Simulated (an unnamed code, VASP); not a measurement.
Two plane-wave programs on Al2Cu

File INCAR:

```
SYSTEM = Al2Cu
ALGO = Fast ; EDIFF = 1E-6
ENCUT = 520 ; GGA = PE
ISIF = 2 ; ISMEAR = 0
LASPH = .True. ; LCHARG = .False.
LREAL = .False. ; LWAVE = .False.
NBANDS = 26 ; NELM = 80
PREC = Accurate ; SIGMA = 0.15
```

The input KPOINTS:

```
k-points
0
Gamma
  10 10 10
  0 0 0
```

The input POSCAR:

```
Al2Cu
1.0
   -3.0564000000      3.0564000000      2.4657000000
    3.0564000000     -3.0564000000      2.4657000000
    3.0564000000      3.0564000000     -2.4657000000
Al Cu
4 2
Direct
    0.1587211657      0.6587211657      0.8174423314
    0.6587211657      0.8412788343      0.5000000000
    0.8412788343      0.3412788343      0.1825576686
    0.3412788343      0.1587211657      0.5000000000
    0.7500000000      0.7500000000      0.0000000000
    0.2500000000      0.2500000000      0.0000000000
```

Input for the unnamed code:

```yaml
crystal:
  lattice:
    - [-3.0564, 3.0564, 2.4657]
    - [3.0564, -3.0564, 2.4657]
    - [3.0564, 3.0564, -2.4657]
  atoms:
    - { symbol: Al, position: [0.1587211657, 0.6587211657, 0.8174423314] }
    - { symbol: Al, position: [0.6587211657, 0.8412788343, 0.5] }
    - { symbol: Al, position: [0.8412788343, 0.3412788343, 0.1825576686] }
    - { symbol: Al, position: [0.3412788343, 0.1587211657, 0.5] }
    - { symbol: Cu, position: [0.75, 0.75, 0.0] }
    - { symbol: Cu, position: [0.25, 0.25, 0.0] }
basis:
  ecutwfc: 520.0
kpoints:
  mp_grid: { grid: [10, 10, 10] }
hamiltonian:
  xc: pbe
  pseudopotentials: { kind: paw, paw: { folder: soft_1 } }
scf:
  occupations: { method: gaussian, width: 0.15 }
output:
  forces: true
  stress: true
  eigenvalues: true
  write_density: true
  write_potential: true
  elf: true
  volumetric_format: npy
```

Alike in both runs: task single point; functional PBE; k mesh 10 × 10 × 10; occupations gaussian, width 0.15 eV; no spin polarisation.

|  | VASP | unnamed code |
| --- | --- | --- |
| version | VASP 6.6.1 | unnamed code |
| potentials or method | VASP PAW PBE potentials, release 64 (Al, Cu) | scalar-relativistic, plane waves, PAW |
| plane-wave cutoff (eV) | 520 | 520 |
| valence electrons in the cell | 34 | 50 |

```tsv
	VASP	unnamed code	unnamed code less VASP
gap on the k mesh at the Fermi level (eV)	none	none	-
pressure (GPa)	-2.6	-2.8	-0.15
rms of the force components (eV/Å)	0.003	0.005	+0.0017
```

Atom by atom the forces differ by 0.002 eV/Å (rms over components). A gap of «none» marks a metal or a gap that the smearing closes. VASP's potentials hold 34 valence electrons a cell and the unnamed code's 50, so a difference there can come from the potentials and not from the codes.

Run times:

|  | unnamed code | VASP |
| --- | --- | --- |
| wall time | 4.4 s | not given |
| run on | 4 threads | 1 core |
| processor | Intel Xeon 6975P-C (Granite Rapids) | Intel Xeon Platinum 8488C (Sapphire Rapids) |
| launch command | `dft run input.yaml --threads 4 --pin off --max-ram 8192MiB --backend cpu --events-out ev --progress --plain --runs-dir out` | `mpirun -np 1 vasp_std > vasp.out` |

Each run was timed once on a shared host, so it is rough. A run may also have computed things that aren't shown. The unnamed code was a development build.
